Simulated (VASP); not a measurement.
# Zr in VASP: notebook

Zr is run at these levels: BLYP+D4, PBE; tasks: single point.

Program: VASP 6.6.1. These are calculated values, not measurements. Logs are shortened: lines on timing, memory, paths and dates and some standing lists are left out, and cuts for length are marked.

**1. The cell of the first run**

The typed cell holds 1 atom: a = 3.126 Å, b = 3.147 Å, c = 3.140 Å, α = 109.01°, β = 109.46°, γ = 110.13°.

**2. Single point, BLYP+D4, non-collinear spin, typed start (the cell strained at random)**

File INCAR:

```
SYSTEM = Zr
PREC = Accurate ; ENCUT = 500
EDIFF = 1E-6 ; ISMEAR = 1
SIGMA = 0.01 ; LREAL = .False.
LASPH = .True. ; NELM = 200
ALGO = Normal ; ISIF = 2
LWAVE = .False. ; LCHARG = .False.
LNONCOLLINEAR = .True. ; MAGMOM = 0.289 0.289 0.289
LORBIT = 11 ; LMAXMIX = 4
GGA = B5 ; ALDAX = 1.0
AGGAX = 1.0 ; AGGAC = 1.0
ALDAC = 0.0 ; IVDW = 13
VDW_S6 = 1.0 ; VDW_S8 = 2.34076671
VDW_A1 = 0.44488865 ; VDW_A2 = 4.0933009
NBANDS = 23 ; GGA_COMPAT = .False.
KPAR = 4
```

File KPOINTS:

```
regular mesh
0
Gamma
  10 10 10
  0 0 0
```

File POSCAR:

```
Zr
1.0
   -1.8239120000      1.8027190000      1.7867520000
    1.8280860000     -1.8169300000      1.8051380000
    1.8222930000      1.8153120000     -1.8009640000
Zr
1
Direct
   -0.0133620000      0.0148890000     -0.0059490000
```

Potentials or basis: VASP PAW PBE potentials, release 64 (Zr_sv).

Run with:

```console
$ cat potpaw_PBE.64/Zr_sv/POTCAR > POTCAR
$ mpirun -np 4 vasp_ncl > vasp.out
```

OUTCAR:

```text
SYSTEM = Zr
   PREC = Accurate
   ENCUT = 500
   EDIFF = 1E-6
   ISMEAR = 1
   LREAL = .False.
   LASPH = .True.
   NELM = 200
   ISIF = 2
   LNONCOLLINEAR = .True.
   LORBIT = 11
   GGA = B5
   IVDW = 13

 ion  position               nearest neighbor table
   1  0.987  0.015  0.994-

  LATTYP: Found a triclinic cell.
 ALAT       =     8.1038994917
 B/A-ratio  =     0.6315871496
 C/A-ratio  =     0.3860457626
 COS(alpha) =     0.0045709272
 COS(beta)  =     0.2587961618
 COS(gamma) =     0.9496525097

  Lattice vectors:

 A1 = (   0.0074120000,  -7.2502730000,   3.6203140000)
 A2 = (   0.0057930000,  -3.6322420000,   3.6061020000)
 A3 = (  -1.8264670000,  -1.8011010000,  -1.7909260000)

Analysis of symmetry for initial positions (statically):
=====================================================================
 Subroutine PRICEL returns:
 Original cell was already a primitive cell.

 Routine SETGRP: Setting up the symmetry group for a
 triclinic supercell.

 Subroutine GETGRP returns: Found  2 space group operations
 (whereof  1 operations were pure point group operations)
 out of a pool of  2 trial point group operations.

The static configuration has the point symmetry C_1 .
 The point group associated with its full space group is S_2 .

Analysis of symmetry for dynamics (positions and initial velocities):
=====================================================================
 Subroutine PRICEL returns:
 Original cell was already a primitive cell.

 Routine SETGRP: Setting up the symmetry group for a
 triclinic supercell.

 Subroutine GETGRP returns: Found  2 space group operations
 (whereof  1 operations were pure point group operations)
 out of a pool of  2 trial point group operations.

The dynamic configuration has the point symmetry C_1 .
 The point group associated with its full space group is S_2 .

Analysis of structural, dynamic, and magnetic symmetry:
=====================================================================
 Subroutine PRICEL returns:
 Original cell was already a primitive cell.

 Routine SETGRP: Setting up the symmetry group for a
 triclinic supercell.

 Subroutine GETGRP returns: Found  2 space group operations
 (whereof  1 operations were pure point group operations)
 out of a pool of  2 trial point group operations.

The overall configuration has the point symmetry C_1 .
 The point group associated with its full space group is S_2 .

 Subroutine INISYM returns: Found  2 space group operations
 (whereof  1 operations are pure point group operations),
 and found     1 'primitive' translations

----------------------------------------------------------------------------------------

                                     Primitive cell

  volume of cell :      23.7190

  direct lattice vectors                    reciprocal lattice vectors
    -1.823912000  1.802719000  1.786752000    -0.000196600  0.277491260  0.279503061
     1.828086000 -1.816930000  1.805138000     0.273626714  0.001214816  0.278091797
     1.822293000  1.815312000 -1.800964000     0.274065836  0.276519116  0.000775542

  length of vectors
     3.125529313  3.146689728  3.139996937     0.393857079  0.390138568  0.389326990

  position of ions in fractional coordinates (direct lattice)
     0.986638000  0.014889000  0.994051000

  ion indices of the primitive-cell ions
   primitive index   ion index
                 1           1

----------------------------------------------------------------------------------------

 KPOINTS: regular mesh

Automatic generation of k-mesh.
 Grid dimensions read from file:
 generate k-points for:   10   10   10

 Generating k-lattice:

  Cartesian coordinates                     Fractional coordinates (reciprocal lattice)
    -0.000019660  0.027749126  0.027950306     0.100000000  0.000000000 -0.000000000
     0.027362671  0.000121482  0.027809180     0.000000000  0.100000000 -0.000000000
     0.027406584  0.027651912  0.000077554     0.000000000 -0.000000000  0.100000000

  Length of vectors
     0.039385708  0.039013857  0.038932699

  Shift w.r.t. Gamma in fractional coordinates (k-lattice)
     0.000000000  0.000000000  0.000000000

 Subroutine IBZKPT returns following result:
 ===========================================

 Found    504 irreducible k-points:

 Following reciprocal coordinates:
            Coordinates               Weight
  0.000000  0.000000  0.000000      1.000000
  0.100000  0.000000  0.000000      2.000000
  0.200000  0.000000  0.000000      2.000000
  0.300000  0.000000 -0.000000      2.000000
  0.400000  0.000000  0.000000      2.000000
  0.500000  0.000000  0.000000      1.000000
[... 16 lines left out ...]
 -0.400000  0.200000  0.000000      2.000000
 -0.300000  0.200000 -0.000000      2.000000
 [... further k-points ...]
   k-points           NKPTS =    504   k-points in BZ     NKDIM =    504   number of bands    NBANDS=     23
   number of dos      NEDOS =    301   number of ions     NIONS =      1
   total plane-waves  NPLWV =  13824
   dimension x,y,z NGX =    24 NGY =   24 NGZ =   24
   dimension x,y,z NGXF=    48 NGYF=   48 NGZF=   48
   ions per type =               1
   NGX,Y,Z   is equivalent  to a cutoff of  12.77, 12.68, 12.71 a.u.
   NGXF,Y,Z  is equivalent  to a cutoff of  25.53, 25.36, 25.41 a.u.
 SYSTEM =  Zr
   PREC   = accura    normal or accurate (medium, high low for compatibility)
   ISTART =      0    job   : 0-new  1-cont  2-samecut
   ICHARG =      2    charge: 1-file 2-atom 10-const
   ISPIN  =      1    spin polarized calculation?
   LNONCOLLINEAR =      T non collinear calculations
   LSORBIT =      F    spin-orbit coupling
   LASPH  =      T    aspherical Exc in radial PAW
   ENCUT  =  500.0 eV  36.75 Ry    6.06 a.u.   5.70  5.74  5.72*2*pi/ulx,y,z
   NELM   =    200;   NELMIN=  2; NELMDL= -5     # of ELM steps
   EDIFF  = 0.1E-05   stopping-criterion for ELM
   LREAL  =      F    real-space projection
[... 7 lines left out ...]
   TEBEG  =    0.0;   TEEND  =   0.0 temperature during run
   PSTRESS=    0.0 pullay stress
   NELECT =      12.0000    total number of electrons
   NUPDOWN=      -1.0000    fix difference up-down
   EMIN   =  10.00;   EMAX   =-10.00  energy-range for DOS
   EFERMI =   0.00;   METHOD = LEGACY
   ISMEAR =     1;   SIGMA  =   0.01  broadening in eV -4-tet -1-fermi 0-gaus
   EFERMI_NEDOS =   21; number of points for ismear=-14 and -15
   IALGO  =     38    algorithm
   IMIX   =      4    mixing-type and parameters
     AMIX     =   0.40;   BMIX     =  1.00
     AMIX_MAG =   1.60;   BMIX_MAG =  1.00
  volume/ion in A,a.u.               =      23.72       160.06
  Fermi-wavevector in a.u.,A,eV,Ry     =   1.304478  2.465105 23.152514  1.701662
  Thomas-Fermi vector in A             =   2.435411
   LORBIT       =     11    0 simple, 1 ext, 2 COOP (PROOUT), +10 PAW based schemes
   GGA     = B5    functional components
   LHFCALC =     F    Hartree Fock is set to
   AEXX    =    0.0000 exact exchange contribution
   IVDW    =    13    specifies the selected vdW correction
   LEPSILON=     F    determine dielectric tensor
   LRPA    =     F    only Hartree local field effects (RPA)
 Methfessel and Paxton  Order N= 1 SIGMA  =   0.01
  energy-cutoff  :      500.00
  volume of cell :       23.72
 maximum number of plane-waves:      1232
   NGX = 11   NGY = 11   NGZ = 11

 number of electron      12.0000000 magnetization       0.0493164      0.0465702      0.0466227

 number of electron      12.0000000 magnetization      -0.0038510      0.0024157      0.0023240

 number of electron      12.0000000 magnetization      -0.0002090     -0.0001888     -0.0001887

 number of electron      12.0000000 magnetization       0.0000236     -0.0000034     -0.0000029

 Free energy of the ion-electron system (eV)
  ---------------------------------------------------
  ext. energy  EPLUGINS =         0.00000000
  ---------------------------------------------------
  free energy    TOTEN  =        -7.25431700 eV

  energy without entropy =       -7.25433015  energy(sigma->0) =       -7.25432138

 E-fermi :   9.0885     XC(G=0): -10.4158

 val. band max:        9.0882911091   @ k =   0.1000   0.2000   0.0000
 cond. band min:       9.0992437107   @ k =  -0.3000   0.0000   0.2000
 fundamental gap:      0.0109526016
 Fermi energy:         9.0885146541

 k-point     1 :       0.0000    0.0000    0.0000
  band No.  band energies     occupation
      1     -39.4192      1.00000
      2     -39.4191      1.00000
      3     -17.0702      1.00000
      4     -17.0701      1.00000
      5     -17.0559      1.00000
      6     -17.0558      1.00000
[... 15 lines left out ...]
     22      21.3701      0.00000
     23      21.4828      0.00000

 k-point     2 :       0.1000    0.0000    0.0000
  band No.  band energies     occupation
      1     -39.4054      1.00000
      2     -39.4053      1.00000
      3     -17.1447      1.00000
      4     -17.1446      1.00000
      5     -17.0867      1.00000
      6     -17.0866      1.00000
[... 15 lines left out ...]
     22      21.7747      0.00000
     23      21.9749      0.00000

 k-point     3 :       0.2000    0.0000    0.0000
  band No.  band energies     occupation
      1     -39.3691      1.00000
      2     -39.3690      1.00000
      3     -17.3837      1.00000
      4     -17.3836      1.00000
      5     -17.1643      1.00000
      6     -17.1642      1.00000
[... 15 lines left out ...]
     22      21.9525      0.00000
     23      23.2113      0.00000

 k-point     4 :       0.3000    0.0000   -0.0000
  band No.  band energies     occupation
      1     -39.3238      1.00000
      2     -39.3237      1.00000
      3     -17.6678      1.00000
      4     -17.6677      1.00000
      5     -17.2588      1.00000
      6     -17.2587      1.00000
[... 15 lines left out ...]
     22      20.8772      0.00000
     23      21.8868      0.00000

 k-point     5 :       0.4000    0.0000    0.0000
  band No.  band energies     occupation
      1     -39.2868      1.00000
      2     -39.2868      1.00000
      3     -17.8894      1.00000
      4     -17.8893      1.00000
      5     -17.3339      1.00000
      6     -17.3338      1.00000
[... 15 lines left out ...]
     22      19.5844      0.00000
     23      19.9666      0.00000

 k-point     6 :       0.5000    0.0000    0.0000
  band No.  band energies     occupation
      1     -39.2726      1.00000
      2     -39.2726      1.00000
      3     -17.9722      1.00000
      4     -17.9721      1.00000
      5     -17.3623      1.00000
      6     -17.3622      1.00000
[... 15 lines left out ...]
     22      19.0525      0.00000
     23      19.0995      0.00000

 k-point     7 :      -0.0000    0.1000    0.0000
  band No.  band energies     occupation
      1     -39.4059      1.00000
      2     -39.4059      1.00000
      3     -17.1547      1.00000
      4     -17.1546      1.00000
      5     -17.0870      1.00000
      6     -17.0869      1.00000
[... 353 lines left out ...]
     22      18.9476      0.00000
     23      20.7557      0.00000

 k-point    21 :       0.4000    0.2000    0.0000
  band No.  band energies     occupation
      1     -39.2634      1.00000
      2     -39.2633      1.00000
      3     -17.8624      1.00000
      4     -17.8623      1.00000
      5     -17.4865      1.00000
      6     -17.4864      1.00000
[... 15 lines left out ...]
     22      17.9726      0.00000
     23      19.9691      0.00000

 k-point    22 :       0.5000    0.2000    0.0000
  band No.  band energies     occupation
      1     -39.2749      1.00000
      2     -39.2748      1.00000
      3     -17.8296      1.00000
      4     -17.8295      1.00000
      5     -17.4307      1.00000
      6     -17.4306      1.00000
[... 15 lines left out ...]
     22      18.9610      0.00000
     23      20.7971      0.00000

 k-point    23 :      -0.4000    0.2000    0.0000
  band No.  band energies     occupation
      1     -39.3049      1.00000
      2     -39.3048      1.00000
      3     -17.7246      1.00000
      4     -17.7245      1.00000
      5     -17.3069      1.00000
      6     -17.3068      1.00000
[... 15 lines left out ...]
     22      20.5783      0.00000
     23      22.1139      0.00000

 k-point    24 :      -0.3000    0.2000   -0.0000
  band No.  band energies     occupation
      1     -39.3417      1.00000
      2     -39.3416      1.00000
      3     -17.5579      1.00000
      4     -17.5578      1.00000
      5     -17.2096      1.00000
      6     -17.2095      1.00000
[... 15 lines left out ...]
     22      21.7408      0.00000
     23      22.4848      0.00000

 [... further k-points ...]

------------------------ aborting loop because EDIFF is reached ----------------------------------------

  DFT-D4 for vdW energy calculation

  Edisp (eV):   -0.36457

  FORCE on cell =-STRESS in cart. coord.  units (eV):
  Direction    XX          YY          ZZ          XY          YZ          ZX
  --------------------------------------------------------------------------------------
  -------------------------------------------------------------------------------------
  Total      -0.40584    -0.45336    -0.56903     0.00740     0.04138    -0.01411
  in kB     -27.41405   -30.62389   -38.43684     0.49988     2.79492    -0.95292
  external pressure =      -32.16 kB  Pullay stress =        0.00 kB

 VOLUME and BASIS-vectors are now :
 -----------------------------------------------------------------------------
  energy-cutoff  :      500.00
  volume of cell :       23.72
      direct lattice vectors                 reciprocal lattice vectors
    -1.823912000  1.802719000  1.786752000    -0.000196600  0.277491260  0.279503061
     1.828086000 -1.816930000  1.805138000     0.273626714  0.001214816  0.278091797
     1.822293000  1.815312000 -1.800964000     0.274065836  0.276519116  0.000775542

 POSITION                                       TOTAL-FORCE (eV/Angst)
 -----------------------------------------------------------------------------------
      0.03913      3.55609     -0.00050         0.000000      0.000000      0.000000
 -----------------------------------------------------------------------------------
    total drift:                               -0.000000     -0.000000     -0.000001

  FREE ENERGIE OF THE ION-ELECTRON SYSTEM (eV)
  ---------------------------------------------------
  free  energy   TOTEN  =        -7.6188897388 eV

  energy  without entropy=       -7.6189028897  energy(sigma->0) =       -7.61889412

 total charge

# of ion       s       p       d       tot
------------------------------------------
    1        2.223   5.934   1.735   9.893

 magnetization (x)

# of ion       s       p       d       tot
------------------------------------------
    1       -0.000  -0.000   0.000   0.000

 magnetization (y)

# of ion       s       p       d       tot
------------------------------------------
    1        0.000  -0.000  -0.000  -0.000

 magnetization (z)

# of ion       s       p       d       tot
------------------------------------------
    1        0.000  -0.000  -0.000  -0.000
```

It took 60 s on 4 MPI ranks of AMD EPYC 9R45 (Zen 5), shared host; peak memory 0.44 GiB.

Results:

| Property | Result |
| --- | --- |
| Free energy | -7.6189 eV |
| Pressure | -3.2 GPa |
| Band gap on the k mesh | zero (bands 12 and 13 overlap by 1.54 eV) |
| Net moment | 0.00 μB per cell |
| Valence electrons inside the program's atomic spheres | Zr 9.89 |
| Dispersion energy per atom | -0.365 eV |

Levels at points of the mesh, in eV from the Fermi level:
```tsv
k point	band 9	band 10	band 11	band 12	band 13	band 14	band 15	band 16
(0.00, 0.00, 0.00)	-5.25	-5.25	0.87	0.87	0.99	0.99	1.05	1.05
(0.50, 0.00, 0.00)	-2.74	-2.74	-0.81	-0.81	1.75	1.75	3.41	3.41
(0.00, 0.50, 0.00)	-2.75	-2.75	-0.74	-0.73	1.63	1.63	3.34	3.34
(0.50, 0.50, 0.00)	-2.75	-2.75	-0.66	-0.66	1.60	1.60	3.25	3.25
(0.00, 0.00, 0.50)	-2.75	-2.75	-0.66	-0.66	1.61	1.61	3.24	3.24
(0.50, 0.00, 0.50)	-2.75	-2.75	-0.73	-0.73	1.66	1.66	3.32	3.32
(0.00, 0.50, 0.50)	-2.75	-2.75	-0.83	-0.83	1.65	1.65	3.49	3.49
(0.50, 0.50, 0.50)	-2.51	-2.51	-2.49	-2.49	5.27	5.27	5.31	5.31
```

Moments on the atoms (μB; x, y, z):
```
Zr  0.00 0.00 0.00
```

Caveat: the cell differs from its parent crystal (the cell strained at random); the cell stands under tension; the PAW data sets were made with another functional, which shifts forces and pressure a little.

**3. Single point, PBE, non-collinear spin, zero start, spin-orbit coupling**

File INCAR:

```
SYSTEM = Zr
ALGO = Normal ; EDIFF = 1E-6
ENCUT = 500 ; GGA = PE
GGA_COMPAT = .FALSE. ; ISIF = 2
ISMEAR = -1 ; LASPH = .TRUE.
LCHARG = .TRUE. ; LMAXMIX = 4
LNONCOLLINEAR = .TRUE. ; LORBIT = 11
LORBMOM = .TRUE. ; LREAL = .FALSE.
LSORBIT = .TRUE. ; LVHAR = .TRUE.
LWAVE = .FALSE. ; MAGMOM = 0 0 0
NBANDS = 23 ; NELM = 200
PREC = Accurate ; SIGMA = 0.05
```

File KPOINTS:

```
k-points
0
G
  8 8 8
  0 0 0
```

File POSCAR:

```
Zr
1.0
   -1.8100000000      1.8100000000      1.8100000000
    1.8100000000     -1.8100000000      1.8100000000
    1.8100000000      1.8100000000     -1.8100000000
Zr
1
Direct
    0.0000000000      0.0000000000      0.0000000000
```

Potentials or basis: VASP PAW PBE potentials, release 64 (Zr_sv).

Run with:

```console
$ cat potpaw_PBE.64/Zr_sv/POTCAR > POTCAR
$ mpirun -np 1 vasp_ncl > vasp.out
```

Run time: 25 s. Hardware: 1 thread of AMD EPYC 7R13 (Zen 3), shared host; peak memory 0.17 GiB.

Results (log left out):

* Free energy: -8.5054 eV
* Pressure: -2.7 GPa
* Net moment: 0.00 μB per cell
* Valence electrons inside the program's atomic spheres: Zr 9.82

Moments on the atoms (μB; x, y, z):
```
Zr  0.00 0.00 0.00
```
